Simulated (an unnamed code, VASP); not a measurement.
Two plane-wave programs on HfSiO4

INCAR

```
SYSTEM = HfSiO4
PREC = Accurate
ENCUT = 520
EDIFF = 1E-6
ISMEAR = 0
SIGMA = 0.01
LREAL = .FALSE.
LASPH = .TRUE.
NELM = 150
ALGO = Normal
ISIF = 2
LWAVE = .FALSE.
LCHARG = .FALSE.
MAGMOM = 0 0 0 0 0 0 0 0 0 0 0 0 0 0 0 0 0 0
LORBIT = 11
LSORBIT = .TRUE.
GGA_COMPAT = .FALSE.
LORBMOM = .TRUE.
LMAXMIX = 4
GGA = PE
NBANDS = 54
```

Contents of KPOINTS:

```
Automatic mesh
0
G
  8 8 4
  0 0 0
```

File POSCAR:

```
HfSiO4
1.0
    3.2856928626      0.0000000000      0.0000000000
    0.0000000000      3.2856928626      0.0000000000
    0.0000000000      0.0000000000      5.7004959659
Hf Si O
1 1 4
Direct
    0.5000000000      0.5000000000      0.5000000000
    0.0000000000      0.0000000000      0.0000000000
    0.5000000000      0.0000000000      0.6763713356
    0.0000000000      0.5000000000      0.8779573389
    0.0000000000      0.5000000000      0.3236286644
    0.5000000000      0.0000000000      0.1220426611
```

Input for the unnamed code:

```yaml
crystal:
  lattice:
    - [3.2856928626, 0.0, 0.0]
    - [0.0, 3.2856928626, 0.0]
    - [0.0, 0.0, 5.7004959659]
  atoms:
    - { symbol: Hf, position: [0.5, 0.5, 0.5] }
    - { symbol: Si, position: [0.0, 0.0, 0.0] }
    - { symbol: O, position: [0.5, 0.0, 0.6763713356] }
    - { symbol: O, position: [0.0, 0.5, 0.8779573389] }
    - { symbol: O, position: [0.0, 0.5, 0.3236286644] }
    - { symbol: O, position: [0.5, 0.0, 0.1220426611] }
kpoints:
  mp_grid: { grid: [8, 8, 4] }
  band_path:
    path:
      - [0.0, 0.0, 0.0]
      - [0.0, 0.5, 0.0]
      - [0.5, 0.5, 0.0]
      - [0.0, 0.0, 0.5]
      - [0.0, 0.5, 0.5]
      - [0.5, 0.5, 0.5]
    npoints: 1
hamiltonian:
  xc: pbe
scf:
  occupations: { method: fixed }
  n_extra_bands: 10
magnetization:
  noncollinear: true
  spin_orbit: true
output:
  forces: true
  stress: true
  eigenvalues: true
```

Alike in both runs: task single point; functional PBE; k mesh 8 × 8 × 4; non-collinear spin, spin-orbit coupling.

|  | VASP | unnamed code |
| --- | --- | --- |
| version | VASP 6.6.1 | unnamed code |
| potentials or method | VASP PAW PBE potentials, release 64 (Hf_pv, Si, O) | plane waves, PAW |
| plane-wave cutoff (eV) | 520 | 420 |
| occupations | gaussian, width 0.01 eV | fixed |
| valence electrons in the cell | 38 | 54 |

VASP gave:

- pressure (GPa): 5.5
- traceless stress, the component that is largest in VASP (GPa): -1.41
- rms of the force components (eV/Å): 0.105

Question: What did the unnamed code give for the same quantities?

Answer: Pressure (GPa): 6.5; traceless stress, the component that is largest in VASP (GPa): -1.00; rms of the force components (eV/Å): 0.115.

Atom by atom the forces differ by 0.039 eV/Å (rms over components). VASP's potentials hold 38 valence electrons a cell and the unnamed code's 54, so a difference there can come from the potentials and not from the codes. The unnamed code's warnings: metallic iterate.

Cost of the runs:

|  | unnamed code | VASP |
| --- | --- | --- |
| wall time | 21 s | not given |
| run on | 4 threads | 1 core |
| processor | Arm Neoverse V1 | Intel Xeon 6975P-C (Granite Rapids) |
| launch command | `dft run input.yaml --threads 4 --pin off --max-ram 6451MiB --backend cpu --events-out ev --progress --plain --runs-dir out` | `mpirun -np 1 vasp_ncl > vasp.out` |

Each run was timed once on a host shared with other jobs, which can slow it. A time includes anything else that the run computed. The unnamed code was a development build.
